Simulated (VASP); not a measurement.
# ZnSe in VASP: further runs

Runs on ZnSe. Level: PBE. Tasks: G0W0 quasiparticle levels.

All numbers are computed with VASP 6.6.1; they aren't measurements. Logs are shortened: lines on timing, memory, paths and dates and some standing lists are left out, and cuts for length are marked.

## (1) The cell of the first run

It takes space group F-43m (No. 216, cubic). The conventional cell has a = 5.665 Å, b = 5.665 Å, c = 5.665 Å, α = 90.00°, β = 90.00°, γ = 90.00°. Zn (site symmetry -43m) has 4 Se at 2.45 Å within 3.2 Å. Within 3.2 Å of Se (site symmetry -43m) lie 4 Zn at 2.45 Å.

## (2) G0W0 quasiparticle levels, PBE

File POSCAR:

```
ZnSe
1.0
    0.0000000000      2.8324206844      2.8324206844
    2.8324206844      0.0000000000      2.8324206844
    2.8324206844      2.8324206844      0.0000000000
Zn Se
1 1
Direct
    0.0000000000      0.0000000000      0.0000000000
    0.2500000000      0.2500000000      0.2500000000
```

File INCAR.step1:

```
PREC     = Accurate       # precision mode
ENCUT    = 500            # plane-wave cutoff, eV
EDIFF    = 1E-8           # SCF threshold, eV
ISMEAR   = 0              # smearing method
SIGMA    = 0.01           # smearing width, eV
LREAL    = F              # projectors in reciprocal space
LASPH    = T              # aspherical terms in the spheres
NELM     = 60             # most SCF steps
ALGO     = Normal         # electronic algorithm
LWAVE    = T              # write WAVECAR
LCHARG   = F              # write CHGCAR
GGA      = PE             # functional
```

File INCAR.step2:

```
PREC     = Accurate       # precision mode
ENCUT    = 500            # plane-wave cutoff, eV
EDIFF    = 1E-8           # SCF threshold, eV
ISMEAR   = 0              # smearing method
SIGMA    = 0.01           # smearing width, eV
LREAL    = F              # projectors in reciprocal space
LASPH    = T              # aspherical terms in the spheres
NELM     = 1              # most SCF steps
ALGO     = Exact          # electronic algorithm
LWAVE    = T              # write WAVECAR
LCHARG   = F              # write CHGCAR
GGA      = PE             # functional
NBANDS   = 198            # bands
LOPTICS  = T              # frequency-dependent dielectric function
ISTART   = 1
```

File INCAR.step3:

```
PREC     = Accurate       # precision mode
ENCUT    = 500            # plane-wave cutoff, eV
EDIFF    = 1E-8           # SCF threshold, eV
ISMEAR   = 0              # smearing method
SIGMA    = 0.01           # smearing width, eV
LREAL    = F              # projectors in reciprocal space
LASPH    = T              # aspherical terms in the spheres
ALGO     = EVGW0          # electronic algorithm
LWAVE    = F              # write WAVECAR
LCHARG   = F              # write CHGCAR
GGA      = PE             # functional
NELMGW   = 1            
NBANDS   = 198            # bands
ENCUTGW  = 150.0          # cutoff of the response function
NOMEGA   = 96             # frequency points
PRECFOCK = Fast         
ISTART   = 1            
NBANDSGW = 17           
OMEGAMAX = 30
```

File KPOINTS:

```
regular mesh
0
Gamma
  4 4 4
```

Potentials or basis: VASP PAW PBE potentials, release 64 (Zn_GW, Se_GW).

The run is started by

```sh
cat potpaw_PBE.64/Zn_GW/POTCAR potpaw_PBE.64/Se_GW/POTCAR > POTCAR
cp INCAR.step1 INCAR
mpirun -np 1 vasp_std > vasp.out
cp INCAR.step2 INCAR
mpirun -np 1 vasp_std > vasp.out
cp INCAR.step3 INCAR
mpirun -np 1 vasp_std > vasp.out
```

OUTCAR:

```text
PREC = Accurate
   ENCUT = 500
   EDIFF = 1E-8
   ISMEAR = 0
   LREAL = F
   LASPH = T
   GGA = PE
   NELMGW = 1
   ENCUTGW = 150.0
   PRECFOCK = Fast
   ISTART = 1

 ion  position               nearest neighbor table
   1  0.000  0.000  0.000-   2 2.45   2 2.45   2 2.45   2 2.45
   2  0.250  0.250  0.250-   1 2.45   1 2.45   1 2.45   1 2.45

  LATTYP: Found a face centered cubic cell.
 ALAT       =     5.6648413688

  Lattice vectors:

 A1 = (   0.0000000000,   2.8324206844,   2.8324206844)
 A2 = (   2.8324206844,   0.0000000000,   2.8324206844)
 A3 = (   2.8324206844,   2.8324206844,   0.0000000000)

Analysis of symmetry for initial positions (statically):
=====================================================================
 Subroutine PRICEL returns:
 Original cell was already a primitive cell.

 Routine SETGRP: Setting up the symmetry group for a
 face centered cubic supercell.

 Subroutine GETGRP returns: Found 24 space group operations
 (whereof 24 operations were pure point group operations)
 out of a pool of 48 trial point group operations.

The static configuration has the point symmetry T_d .

Analysis of symmetry for dynamics (positions and initial velocities):
=====================================================================
 Subroutine PRICEL returns:
 Original cell was already a primitive cell.

 Routine SETGRP: Setting up the symmetry group for a
 face centered cubic supercell.

 Subroutine GETGRP returns: Found 24 space group operations
 (whereof 24 operations were pure point group operations)
 out of a pool of 48 trial point group operations.

The dynamic configuration has the point symmetry T_d .

 Subroutine INISYM returns: Found 24 space group operations
 (whereof 24 operations are pure point group operations),
 and found     1 'primitive' translations

----------------------------------------------------------------------------------------

                                     Primitive cell

  volume of cell :      45.4468

  direct lattice vectors                    reciprocal lattice vectors
     0.000000000  2.832420684  2.832420684    -0.176527450  0.176527450  0.176527450
     2.832420684  0.000000000  2.832420684     0.176527450 -0.176527450  0.176527450
     2.832420684  2.832420684  0.000000000     0.176527450  0.176527450 -0.176527450

  length of vectors
     4.005647746  4.005647746  4.005647746     0.305754512  0.305754512  0.305754512

  position of ions in fractional coordinates (direct lattice)
     0.000000000  0.000000000  0.000000000
     0.250000000  0.250000000  0.250000000

  ion indices of the primitive-cell ions
   primitive index   ion index
                 1           1
                 2           2

----------------------------------------------------------------------------------------

 KPOINTS: regular mesh

Automatic generation of k-mesh.
 Grid dimensions read from file:
 generate k-points for:    4    4    4

 Generating k-lattice:

  Cartesian coordinates                     Fractional coordinates (reciprocal lattice)
    -0.044131862  0.044131862  0.044131862     0.250000000  0.000000000  0.000000000
     0.044131862 -0.044131862  0.044131862     0.000000000  0.250000000  0.000000000
     0.044131862  0.044131862 -0.044131862     0.000000000  0.000000000  0.250000000

  Length of vectors
     0.076438628  0.076438628  0.076438628

  Shift w.r.t. Gamma in fractional coordinates (k-lattice)
     0.000000000  0.000000000  0.000000000

 Subroutine IBZKPT returns following result:
 ===========================================

 Found      8 irreducible k-points:

 Following reciprocal coordinates:
            Coordinates               Weight
  0.000000  0.000000  0.000000      1.000000
  0.250000  0.000000  0.000000      8.000000
  0.500000  0.000000  0.000000      4.000000
  0.250000  0.250000  0.000000      6.000000
  0.500000  0.250000  0.000000     24.000000
 -0.250000  0.250000  0.000000     12.000000
  0.500000  0.500000  0.000000      3.000000
 -0.250000  0.500000  0.250000      6.000000
   k-points           NKPTS =      8   k-points in BZ     NKDIM =     64   number of bands    NBANDS=    198
   number of dos      NEDOS =    301   number of ions     NIONS =      2
   total plane-waves  NPLWV =  27000
   dimension x,y,z NGX =    30 NGY =   30 NGZ =   30
   dimension x,y,z NGXF=    60 NGYF=   60 NGZF=   60
   ions per type =               1   1
   NGX,Y,Z   is equivalent  to a cutoff of  12.45, 12.45, 12.45 a.u.
   NGXF,Y,Z  is equivalent  to a cutoff of  24.90, 24.90, 24.90 a.u.
 SYSTEM =  unknown system
   PREC   = accura    normal or accurate (medium, high low for compatibility)
   ISTART =      1    job   : 0-new  1-cont  2-samecut
   ICHARG =      0    charge: 1-file 2-atom 10-const
   ISPIN  =      1    spin polarized calculation?
   LNONCOLLINEAR =      F non collinear calculations
   LSORBIT =      F    spin-orbit coupling
   LASPH  =      T    aspherical Exc in radial PAW
   ENCUT  =  500.0 eV  36.75 Ry    6.06 a.u.   7.30  7.30  7.30*2*pi/ulx,y,z
   NELM   =     60;   NELMIN=  2; NELMDL=  0     # of ELM steps
   EDIFF  = 0.1E-07   stopping-criterion for ELM
   LREAL  =      F    real-space projection
   EDIFFG = 0.1E-06   stopping-criterion for IOM
   NSW    =      0    number of steps for IOM
   IBRION =     -1    ionic relax: 0-MD 1-quasi-New 2-CG
   NFREE  =      0    steps in history (QN), initial steepest desc. (CG)
   ISIF   =      0    stress and relaxation
   ISYM   =      3    0-nonsym 1-usesym 2-fastsym
   POTIM  = 0.5000    time-step for ionic-motion
   TEBEG  =    0.0;   TEEND  =   0.0 temperature during run
   PSTRESS=    0.0 pullay stress
   NELECT =      18.0000    total number of electrons
   NUPDOWN=      -1.0000    fix difference up-down
   EMIN   =  10.00;   EMAX   =-10.00  energy-range for DOS
   EFERMI =   0.00;   METHOD = LEGACY
   ISMEAR =     0;   SIGMA  =   0.01  broadening in eV -4-tet -1-fermi 0-gaus
   EFERMI_NEDOS =   21; number of points for ismear=-14 and -15
   IALGO  =     38    algorithm
   IMIX   =      4    mixing-type and parameters
     AMIX     =   0.40;   BMIX     =  1.00
     AMIX_MAG =   1.60;   BMIX_MAG =  1.00
  volume/ion in A,a.u.               =      22.72       153.35
  Fermi-wavevector in a.u.,A,eV,Ry     =   1.202259  2.271939 19.666213  1.445426
  Thomas-Fermi vector in A             =   2.338045
   LORBIT       =      0    0 simple, 1 ext, 2 COOP (PROOUT), +10 PAW based schemes
   GGA     = PE    functional components
   LHFCALC =     T    Hartree Fock is set to
   PRECFOCK=fast      Normal, Fast or Accurate (Low or Medium for compatibility)
   ENCUT4O =  -1.0   cutoff for four orbital integrals eV
   NKREDX  =     1    reduce k-point grid by
   NKREDY  =     1    reduce k-point grid by
   NKREDZ  =     1    reduce k-point grid by
   AEXX    =    1.0000 exact exchange contribution
   HFSCREEN=    0.0000 screening length (either q_TF or 0.3 A-1)
   HFSCREENC=   0.0000 screening length for correlation (either q_TF or 0.3 A-1)
   ENCUTFOCK=  -1.0 apply spherical cutoff to Coloumb kernel
   IVDW    =     0    specifies the selected vdW correction
   LEPSILON=     F    determine dielectric tensor
   LRPA    =     F    only Hartree local field effects (RPA)
   LRPAFORCE           =     F    calculate RPA forces
   ENCUTGW             = 150.0    cutoff for response function in eV
   ENCUTGWSOFT         = 120.0    soft cutoff for Coulomb kernel in GW response function in eV
   ENCUTLF             =  -1.0    cutoff for local field effects
   NELMGW              =     1    number of iterations in solving QP/BSE equation
   NELMHF              =     1    number of iterations in the inner HF iteration
   NKREDLFX            =     1    NKREDLFY  =   1   NKREDLFZ  =   1
 non-spin polarized calculation
 Gauss-broadening in eV      SIGMA  =   0.01
  energy-cutoff  :      500.00
  volume of cell :       45.45
 maximum number of plane-waves:      1174
 NGX is ok and might be reduce to    30
   NGX = 15   NGY = 15   NGZ = 15
 maximum number of plane-waves:       200
 NGX is ok and might be reduce to    18

 QP shifts <psi_nk| G(iteration)W_0 |psi_nk>: iteration 1
 for sc-GW calculations column KS-energies equals QP-energies in previous step
 and V_xc(KS)=  KS-energies - (<T + V_ion + V_H > + <T+V_H+V_ion>^1  + <V_x>^1)

 k-point   1 :       0.0000    0.0000    0.0000
  band No.  KS-energies  QP-energies   sigma(KS)   V_xc(KS)     V^pw_x(r,r')   Z            occupation Imag(sigma)

      1     -10.5740     -11.1390     -13.1806     -12.3143     -19.8487       0.6522       2.0000       1.1128
      2      -3.8874      -5.4821     -22.0693     -19.6823     -30.8557       0.6680       2.0000       0.2166
      3      -3.8874      -5.4821     -22.0693     -19.6823     -30.8557       0.6680       2.0000       0.2166
      4      -3.8874      -5.4821     -22.0693     -19.6823     -30.8557       0.6680       2.0000       0.2166
      5      -3.5191      -5.1941     -22.9868     -20.4961     -32.0550       0.6725       2.0000       0.1945
      6      -3.5191      -5.1941     -22.9868     -20.4961     -32.0550       0.6725       2.0000       0.1945
[... 9 lines left out ...]
     16      14.1333      14.3071     -10.1018     -10.3325      -5.0154       0.7532       0.0000      -0.2975
     17      15.7242      15.5489      -7.8436      -7.6132      -2.2731       0.7610       0.0000      -0.5433

 k-point   2 :       0.2500    0.0000    0.0000
  band No.  KS-energies  QP-energies   sigma(KS)   V_xc(KS)     V^pw_x(r,r')   Z            occupation Imag(sigma)

      1     -10.2093     -10.7769     -13.4243     -12.5597     -19.9650       0.6565       2.0000       1.0794
      2      -3.8370      -5.4385     -22.1756     -19.7814     -30.9915       0.6689       2.0000       0.2156
      3      -3.8370      -5.4385     -22.1756     -19.7814     -30.9915       0.6689       2.0000       0.2156
      4      -3.8249      -5.3838     -21.4524     -19.1297     -29.9302       0.6712       2.0000       0.2234
      5      -3.5190      -5.1971     -22.9818     -20.4930     -32.0547       0.6742       2.0000       0.1954
      6      -3.5190      -5.1971     -22.9818     -20.4930     -32.0547       0.6742       2.0000       0.1954
[... 9 lines left out ...]
     16      13.3889      13.2677      -7.5033      -7.3431      -2.2284       0.7563       0.0000      -0.3231
     17      16.6508      16.7145      -8.7073      -8.7918      -2.8148       0.7534       0.0000      -0.5818

 k-point   3 :       0.5000    0.0000    0.0000
  band No.  KS-energies  QP-energies   sigma(KS)   V_xc(KS)     V^pw_x(r,r')   Z            occupation Imag(sigma)
[... 85 lines left out ...]
      1      -9.5082     -10.0748     -13.9993     -13.1705     -20.3652       0.6836       2.0000       1.0027
      2      -3.8557      -5.3715     -20.6124     -18.3622     -28.6978       0.6736       2.0000       0.2303
      3      -3.6348      -5.2711     -22.7170     -20.2835     -31.7142       0.6724       2.0000       0.2115
      4      -3.6348      -5.2711     -22.7170     -20.2835     -31.7142       0.6724       2.0000       0.2115
      5      -3.4709      -5.1581     -23.0970     -20.6036     -32.2083       0.6767       2.0000       0.1944
      6      -3.3383      -4.9683     -22.6197     -20.2058     -31.5246       0.6753       2.0000       0.2103
[... 9 lines left out ...]
     16      17.0832      17.2005     -10.1767     -10.3316      -4.4719       0.7572       0.0000      -0.5661
     17      17.0832      17.2005     -10.1767     -10.3316      -4.4719       0.7572       0.0000      -0.5661

 k-point   8 :      -0.2500    0.5000    0.2500
  band No.  KS-energies  QP-energies   sigma(KS)   V_xc(KS)     V^pw_x(r,r')   Z            occupation Imag(sigma)

      1      -9.5032     -10.0652     -14.0139     -13.1853     -20.3859       0.6783       2.0000       0.9944
      2      -3.7703      -5.3661     -21.8905     -19.5192     -30.5391       0.6730       2.0000       0.2164
      3      -3.6809      -5.3217     -22.6692     -20.2283     -31.6814       0.6722       2.0000       0.2113
      4      -3.5514      -5.1889     -22.5335     -20.0963     -31.4021       0.6719       2.0000       0.2008
      5      -3.5486      -5.2167     -22.9642     -20.4860     -32.0669       0.6731       2.0000       0.2032
      6      -3.2166      -4.8611     -22.9931     -20.5676     -31.9887       0.6780       2.0000       0.2079
[... 9 lines left out ...]
     16      16.7622      16.7648      -9.1996      -9.2032      -3.4335       0.7553       0.0000      -0.5936
     17      17.3047      17.5760      -9.9357     -10.2974      -3.9197       0.7499       0.0000      -0.6079
```

It took 11 min on 1 thread of Intel Xeon 8259CL, shared host; peak memory 0.53 GiB.

Results:

- Quasiparticle gap: 2.41 eV
- Least direct quasiparticle gap: 2.41 eV
- Band gap of the starting levels on the mesh: 1.27 eV
- Least direct gap of the starting levels on the mesh: 1.27 eV

Caveat: the k points lie up to 0.48 Å⁻¹ apart; bands, screening cutoff and mesh are small and nothing is extrapolated, so the quasiparticle values aren't converged.

[end of part 1 of 2]
